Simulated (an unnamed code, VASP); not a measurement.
## One calculation of Sc6Tl, two programs

INCAR

```
ALGO = Normal
EDIFF = 1E-7
EDIFFG = -0.04
ENCUT = 600
GGA = PE
IBRION = 2
ISIF = 3
ISMEAR = 0
LASPH = T
LCHARG = F
LREAL = F
LWAVE = F
NELM = 80
NSW = 90
PREC = Accurate
SIGMA = 0.1
```

Contents of KPOINTS:

```
k-points
0
Gamma
  4 4 4
```

The input POSCAR:

```
Sc6Tl
1.0
    5.1316799900      0.0000000000      0.0000000000
    0.0000000000      5.1316799900      0.0000000000
    0.0000000000      0.0000000000      5.1316799900
Sc Tl
6 1
Direct
    0.1987293400      0.5000000000      0.5000000000
    0.5000000000      0.8012706600      0.5000000000
    0.5000000000      0.1987293400      0.5000000000
    0.8012706600      0.5000000000      0.5000000000
    0.5000000000      0.5000000000      0.1987293400
    0.5000000000      0.5000000000      0.8012706600
    0.0000000000      0.0000000000      0.0000000000
```

Input for the unnamed code:

```yaml
crystal:
  lattice:
    - [5.13167999, 0.0, 0.0]
    - [0.0, 5.13167999, 0.0]
    - [0.0, 0.0, 5.13167999]
  atoms:
    - { symbol: Sc, position: [0.19872934, 0.5, 0.5] }
    - { symbol: Sc, position: [0.5, 0.80127066, 0.5] }
    - { symbol: Sc, position: [0.5, 0.19872934, 0.5] }
    - { symbol: Sc, position: [0.80127066, 0.5, 0.5] }
    - { symbol: Sc, position: [0.5, 0.5, 0.19872934] }
    - { symbol: Sc, position: [0.5, 0.5, 0.80127066] }
    - { symbol: Tl, position: [0.0, 0.0, 0.0] }
basis:
  ecutwfc: 420
kpoints:
  mp_grid: { grid: [4, 4, 4] }
hamiltonian:
  xc: pbe
scf:
  occupations: { method: gaussian, width: 0.1 }
  lower_state_search: "off"
output:
  forces: true
  stress: true
  eigenvalues: true
relax:
  adjacent_minimum: "off"
  f_tol: 0.04
  max_steps: 70
  cell: { stress_tol: 0.4 }
```

Change from the starting cell: species swapped into the DyB6 type (Pm-3m, No. 221).

Alike in both runs: task relaxation of cell and atoms; functional PBE; k mesh 4 × 4 × 4; occupations gaussian, width 0.1 eV; no spin polarisation.

```csv
,VASP,unnamed code
version,VASP 6.6.1,unnamed code
potentials or method,"VASP PAW PBE potentials, release 64 (Sc_sv, Tl_d)","scalar-relativistic, plane waves, PAW"
plane-wave cutoff (eV),600,420
valence electrons in the cell,79,79
```

VASP gave:

* gap on the k mesh at the Fermi level, each at its own relaxed structure (eV): none
* relaxed volume (Å³/atom): 52.23
* relaxed length of the cell vector where the two differ most in proportion (Å): 7.150

What did the unnamed code give for the same quantities?

gap on the k mesh at the Fermi level, each at its own relaxed structure (eV): none; relaxed volume (Å³/atom): 52.17; relaxed length of the cell vector where the two differ most in proportion (Å): 7.148.

A gap of «none» marks a metal or a gap that the smearing closes.

Neither program's run includes spin-orbit coupling. Noted on VASP's run: the volume moved by over 15 %.

How long it took:

|  | unnamed code | VASP |
| --- | --- | --- |
| wall time | 87 s | not given |
| run on | 1 thread | 1 core |
| processor | Intel Xeon Platinum 8488C (Sapphire Rapids) | Intel Xeon Platinum 8488C (Sapphire Rapids) |
| launch command | `dft run input.yaml --threads 1 --pin off --max-ram 2048MiB --backend cpu --events-out ev --progress --plain --runs-dir out` | `mpirun -np 1 vasp_std > vasp.out` |

Each run was timed once on a shared host, so it is rough. The unnamed code's time covers its whole relaxation, of 14 steps. The unnamed code was a development build. These times show the scale of the cost.
